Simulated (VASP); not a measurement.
Runs of VASP 6.6.1 on Sb5Se. The structure is that of space group P6/mmm (No. 191), or close to it. The cells are those of the table. The cell was generated, and may not be a known phase.

```csv
task,cell,k mesh,cutoff (eV),smearing,gap on the mesh (eV),pressure (GPa),relaxed volume (Å³/atom)
single point,"a = 6.425, b = 6.425, c = 5.366 Å, angles 90.0, 90.0, 120.0°, 6 atoms",3 × 3 × 4,520,gaussian 0.1 eV,none,-3.6,-
single point,"a = 6.004, b = 6.004, c = 5.627 Å, angles 90.0, 90.0, 120.0°, 6 atoms",6 × 6 × 8,520,fermi-dirac 0.1 eV,none,0.0,-
relaxation of cell and atoms,"relaxed from a = 6.425, b = 6.425, c = 5.366 Å, angles 90.0, 90.0, 120.0°, 6 atoms",6 × 6 × 8,600,fermi-dirac 0.1 eV,none,0.0,(a)
single point,"a = 6.002, b = 6.002, c = 5.632 Å, angles 90.0, 90.0, 120.0°, 6 atoms",6 × 6 × 8,520,gaussian 0.1 eV,none,-0.1,-
relaxation of cell and atoms,"relaxed from a = 6.425, b = 6.425, c = 5.366 Å, angles 90.0, 90.0, 120.0°, 6 atoms",6 × 6 × 8,600,gaussian 0.1 eV,none,0.0,29.25
```

Alike in all rows: level PBE; potentials or basis VASP PAW PBE potentials, release 64 (Sb, Se); no spin polarisation.

**Question.** Estimate the missing entries.

**Answer.** (a) 29.32.

Caveats: some runs use coarse meshes; spin-orbit coupling is left out, which moves the levels of the heavy elements; an odd number of electrons without spin polarisation forces a metal; a magnetic or distorted state may lie lower.

A k mesh can miss the band edges, and the runs leave out spin-orbit coupling on Sb, Se.

A gap of «none» marks levels without a gap at the run's occupations.

Wall times with 6 atoms in the input: PBE single point (3 runs), 19 s to 5.2 min each; PBE cell relaxation (2 runs), 32 to 39 min each. They ran on one MPI rank of Intel Xeon 6975P-C (Granite Rapids) or virtual AMD Turin. Launch command: `mpirun -np 1 vasp_std > vasp.out`. This isn't a like-for-like benchmark. The hosts were shared, so the times are rough.
